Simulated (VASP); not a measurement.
# Te2Pt in VASP: further runs, part 2 of 2

VASP 6.6.1. The steps go on from the part before.

## 4. Single point, PBE+D3(BJ)

This run uses another cell than the first one.

Contents of INCAR:

```
ALGO = Normal
DIPOL = 0.5 0.5 0.500
EDIFF = 1E-6
ENCUT = 400
GGA = PE
GGA_COMPAT = False
IDIPOL = 3
ISIF = 2
ISMEAR = 0
IVDW = 12
LASPH = True
LCHARG = True
LDIPOL = True
LELF = True
LREAL = False
LVACPOTAV = True
LVHAR = True
LWAVE = False
NBANDS = 18
NELM = 120
NELMDL = -8
PREC = Accurate
SIGMA = 0.02
```

Contents of KPOINTS:

```
k-points
0
Gamma
  9 9 1
```

Contents of POSCAR:

```
Te2Pt
1.0
    4.1330000000      0.0000000000      0.0000000000
   -2.0665000000      3.5792829938      0.0000000000
    0.0000000000      0.0000000000     31.4383923286
Te Pt
2 1
Direct
    0.6666666667      0.3333333333      0.4575359966
    0.3333333333      0.6666666667      0.5424640034
    0.0000000000      0.0000000000      0.5000000000
```

Potentials or basis: VASP PAW PBE potentials, release 64 (Te, Pt).

Started as:

```
> cat potpaw_PBE.64/Te/POTCAR potpaw_PBE.64/Pt/POTCAR > POTCAR
> mpirun -np 1 vasp_std > vasp.out
```

OUTCAR:

```text
EDIFF = 1E-6
   ENCUT = 400
   GGA = PE
   ISIF = 2
   ISMEAR = 0
   IVDW = 12
   LASPH = True
   LREAL = False
   NELM = 120
   NELMDL = -8
   PREC = Accurate
 IVDW          = 12

 ion  position               nearest neighbor table
   1  0.667  0.333  0.458-   3 2.73   3 2.73   3 2.73   2 3.58   2 3.58   2 3.58
   2  0.333  0.667  0.542-   3 2.73   3 2.73   3 2.73   1 3.58   1 3.58   1 3.58
   3  0.000  0.000  0.500-   1 2.73   2 2.73   2 2.73   1 2.73   1 2.73   2 2.73

  LATTYP: Found a hexagonal cell.
 ALAT       =     4.1330000000
 C/A-ratio  =     7.6066761018

  Lattice vectors:

 A1 = (   4.1330000000,   0.0000000000,   0.0000000000)
 A2 = (  -2.0665000000,   3.5792829938,   0.0000000000)
 A3 = (   0.0000000000,   0.0000000000,  31.4383923286)

Analysis of symmetry for initial positions (statically):
=====================================================================
 Subroutine PRICEL returns:
 Original cell was already a primitive cell.

 Routine SETGRP: Setting up the symmetry group for a
 hexagonal supercell.

 Subroutine GETGRP returns: Found 12 space group operations
 (whereof 12 operations were pure point group operations)
 out of a pool of 24 trial point group operations.

[... 161 lines left out ...]
 k-point     1 :       0.0000    0.0000    0.0000
  band No.  band energies     occupation
      1     -15.4147      2.00000
      2     -13.3765      2.00000
      3      -7.7536      2.00000
      4      -7.7536      2.00000
      5      -7.4988      2.00000
      6      -5.9285      2.00000
[... 229 lines left out ...]
      5      -7.4879      2.00000
      6      -6.3041      2.00000
[... 10 lines left out ...]
     17       4.2021      0.00000
     18       4.4095      0.00000

------------------------ aborting loop because EDIFF is reached ----------------------------------------

 vacuum level on the upper side and lower side of the slab       (xc-potential included)        -0.115        -0.115

 Edisp (eV)   -0.96580

 E8    (eV) :    -0.4721

  FORCE on cell =-STRESS in cart. coord.  units (eV):
  Direction    XX          YY          ZZ          XY          YZ          ZX
  --------------------------------------------------------------------------------------
  -------------------------------------------------------------------------------------
  Total      -3.05102    -3.05102    -0.24819     0.00000     0.00000    -0.00000
  in kB     -10.51077   -10.51077    -0.85500     0.00000     0.00000    -0.00000
  external pressure =       -7.29 kB  Pullay stress =        0.00 kB

 VOLUME and BASIS-vectors are now :
 -----------------------------------------------------------------------------
  energy-cutoff  :      400.00
  volume of cell :      465.07
      direct lattice vectors                 reciprocal lattice vectors
     4.133000000  0.000000000  0.000000000     0.241954996  0.139692782  0.000000000
    -2.066500000  3.579282994  0.000000000     0.000000000  0.279385565  0.000000000
     0.000000000  0.000000000 31.438392329     0.000000000  0.000000000  0.031808242

 POSITION                                       TOTAL-FORCE (eV/Angst)
 -----------------------------------------------------------------------------------
      2.06650      1.19309     14.38420        -0.000000      0.000000      0.085167
     -0.00000      2.38619     17.05420        -0.000000      0.000000     -0.085167
      0.00000      0.00000     15.71920         0.000000      0.000000      0.000000
 -----------------------------------------------------------------------------------
    total drift:                               -0.000000     -0.000000      0.000000

  FREE ENERGIE OF THE ION-ELECTRON SYSTEM (eV)
  ---------------------------------------------------
  free  energy   TOTEN  =       -14.3970412404 eV

  energy  without entropy=      -14.3970412404  energy(sigma->0) =      -14.39704124

 vacuum level on the upper side and lower side of the slab         2.049         2.049
```

stdout:

```text
POSCAR found type information on POSCAR TePt
 POSCAR found :  2 types and       3 ions
 scaLAPACK will be used
 LDA part: xc-table for (Slater+PW92), standard interpolation
 POSCAR, INCAR and KPOINTS ok, starting setup
 FFT: planning ... GRIDC
 FFT: planning ... GRID_SOFT
 FFT: planning ... GRID
 WAVECAR not read
 entering main loop
```

It took 94 s on 1 thread of Intel Xeon 8481C, shared host; peak memory 0.44 GiB.

Results:

| Quantity | Value |
| --- | --- |
| Free energy | -14.3970 eV |
| Largest force | 0.085 eV/Å |
| Band gap on the k mesh | 0.71 eV (least direct gap 0.76 eV) |
| Dispersion energy per atom | -0.322 eV |
| Ionisation potential of the upper face | 4.88 eV |

Forces on the atoms (eV/Å):
```
Te   0.000  0.000  0.085
Te   0.000  0.000 -0.085
Pt   0.000  0.000  0.000
```

Levels at points of the mesh, in eV from the valence-band top:
```csv
k point,band 7,band 8,band 9,band 10,band 11,band 12,band 13,band 14,band 15,band 16
"(0.00, 0.00, 0.00)",-3.10,-1.66,-0.46,-0.14,-0.14,2.17,2.17,3.75,4.03,4.66
```

Caveat: spin-orbit coupling is left out, which moves the levels of the heavy elements.

## 5. Single point, PBE+D3(BJ)

This run uses another cell than the first one.

Contents of INCAR:

```
SYSTEM = Te2Pt
ALGO = Normal
DIPOL = 0.5 0.5 0.500
EDIFF = 1E-6
ENCUT = 400
GGA = PE
GGA_COMPAT = .FALSE.
IDIPOL = 3
ISIF = 2
ISMEAR = 0
IVDW = 12
LASPH = .TRUE.
LCHARG = .FALSE.
LDIPOL = .TRUE.
LREAL = .FALSE.
LWAVE = .FALSE.
NBANDS = 18
NELM = 120
NELMDL = -8
PREC = Accurate
SIGMA = 0.02
```

Contents of KPOINTS:

```
k-points
0
G
  9 9 1
  0 0 0
```

Contents of POSCAR:

```
Te2Pt
1.0
    4.0270000000      0.0000000000      0.0000000000
   -2.0135000000      3.4874843010      0.0000000000
    0.0000000000      0.0000000000     31.4383923286
Te Pt
2 1
Direct
    0.6666666667      0.3333333333      0.4567566946
    0.3333333333      0.6666666667      0.5432433054
    0.0000000000      0.0000000000      0.5000000000
```

Started as:

```
> cat potpaw_PBE.64/Te/POTCAR potpaw_PBE.64/Pt/POTCAR > POTCAR
> mpirun -np 1 vasp_std > vasp.out
```

It took 2.9 min on 1 thread of Intel Xeon (Emerald Rapids), shared host; peak memory 0.45 GiB.

The run converged. Its results:

```yaml
Free_energy: -14.4952 eV
Largest_force: 0.211 eV/Å
Band_gap_on_the_k_mesh: 0.80 eV (least direct gap 0.97 eV)
Dispersion_energy_per_atom: -0.339 eV
```

Forces in eV/Å, atoms in the order of the input:
```
Te   0.000  0.000 -0.211
Te   0.000  0.000  0.211
Pt   0.000  0.000  0.000
```

Levels at points of the mesh, in eV from the valence-band top:
```csv
k point,band 8,band 9,band 10,band 11,band 12,band 13,band 14,band 15
"(0.00, 0.00, 0.00)",-1.79,-0.56,0.00,0.00,2.40,2.40,3.88,4.04
```

Caveat: spin-orbit coupling is left out, which moves the levels of the heavy elements.

## 6. The runs side by side

```csv
cell,gap on the mesh (eV),largest force (eV/Å)
"a = 4.080, b = 4.080, c = 31.438 Å, angles 90.0, 90.0, 120.0°, 3 atoms, atomic positions A",0.78,0.18
"a = 4.027, b = 4.027, c = 31.438 Å, angles 90.0, 90.0, 120.0°, 3 atoms, atomic positions B",0.71,0.31
"a = 4.133, b = 4.133, c = 31.438 Å, angles 90.0, 90.0, 120.0°, 3 atoms, atomic positions A",0.71,0.09
"a = 4.027, b = 4.027, c = 31.438 Å, angles 90.0, 90.0, 120.0°, 3 atoms, atomic positions C",0.80,0.21
```

Alike in all rows: task single point; level PBE+D3(BJ); potentials or basis VASP PAW PBE potentials, release 64 (Te, Pt); no spin polarisation; k mesh 9 × 9 × 1; cutoff (eV) 400; smearing gaussian 0.02 eV.

Caveats: spin-orbit coupling is left out, which moves the levels of the heavy elements.

Absolute energies hang on the potentials; compare differences alone.
